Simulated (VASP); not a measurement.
Wanted: the native input for a VASP 6.6.1 run.

- Task: single point
- Functional: PBE
- Potentials or basis: VASP PAW PBE potentials, release 64 (B, La, Rh_pv, Ni)
- Cutoff: 520 eV
- k mesh: 9 × 9 × 5
- Occupations: fermi-dirac, width 0.1 eV
- Spin: no spin polarisation
- Dipole correction: no
- k mesh for the DOS: 14 × 14 × 8
- Occupations for the DOS: tetrahedron
- Further INCAR settings: ALGO = Normal; EDIFF = 1e-06; NBANDS = 49

The system is LaNiBRh.

```
B La Rh Ni
1.0
     3.81025    0.00000    0.00000
     0.00000    3.81025    0.00000
     0.00000    0.00000    7.80438
B La Rh Ni
2 2 2 2
Cartesian
  2.8577 2.8577 3.4339
  0.9526 0.9526 4.3705
  0.9526 0.9526 1.3267
  2.8577 2.8577 6.4776
  2.8577 2.8577 1.4048
  0.9526 0.9526 6.3996
  2.8577 0.9526 3.9022
  0.9526 2.8577 3.9022
```

These files were run (other wordings do the same):

POSCAR

```
LaNiBRh
1.0
    3.8102540000      0.0000000000      0.0000000000
    0.0000000000      3.8102540000      0.0000000000
    0.0000000000      0.0000000000      7.8043800000
B La Rh Ni
2 2 2 2
Direct
    0.7500000000      0.7500000000      0.4400000000
    0.2500000000      0.2500000000      0.5600000000
    0.2500000000      0.2500000000      0.1700000000
    0.7500000000      0.7500000000      0.8300000000
    0.7500000000      0.7500000000      0.1800000000
    0.2500000000      0.2500000000      0.8200000000
    0.7500000000      0.2500000000      0.5000000000
    0.2500000000      0.7500000000      0.5000000000
```

INCAR.step1

```
ALGO = Normal ; EDIFF = 1E-6
ENCUT = 520 ; GGA = PE
ISIF = 2 ; ISMEAR = -1
LASPH = True ; LCHARG = True
LMAXMIX = 6 ; LREAL = False
LWAVE = False ; NBANDS = 49
NELM = 80 ; PREC = Accurate
SIGMA = 0.1
```

KPOINTS.step1

```
k-points
0
Gamma
  9 9 5
```

INCAR.step2

```
ALGO = Normal ; EDIFF = 1E-6
ENCUT = 520 ; GGA = PE
ICHARG = 11 ; ISIF = 2
ISMEAR = -5 ; LASPH = True
LCHARG = False ; LMAXMIX = 6
LORBIT = 10 ; LREAL = False
LWAVE = False ; NBANDS = 49
NEDOS = 1001 ; NELM = 80
PREC = Accurate ; SIGMA = 0.1
```

KPOINTS.step2

```
k-points
0
Gamma
  14 14 8
```

Potentials or basis: VASP PAW PBE potentials, release 64 (B, La, Rh_pv, Ni).

Command:

```sh
$ cat potpaw_PBE.64/B/POTCAR potpaw_PBE.64/La/POTCAR potpaw_PBE.64/Rh_pv/POTCAR potpaw_PBE.64/Ni/POTCAR > POTCAR
$ cp INCAR.step1 INCAR
$ cp KPOINTS.step1 KPOINTS
$ mpirun -np 1 vasp_std > vasp.out
$ cp INCAR.step2 INCAR
$ cp KPOINTS.step2 KPOINTS
$ mpirun -np 1 vasp_std > vasp.out
```

It gave:

```json
{
  "Valence electrons inside the program's atomic spheres": "B 1.87; La 9.01; Rh 14.26; Ni 9.70"
}
```

Run time: 26 min on 1 thread of Oxide Virtual Turin-like Processor, on a shared host, peak memory 0.92 GiB.
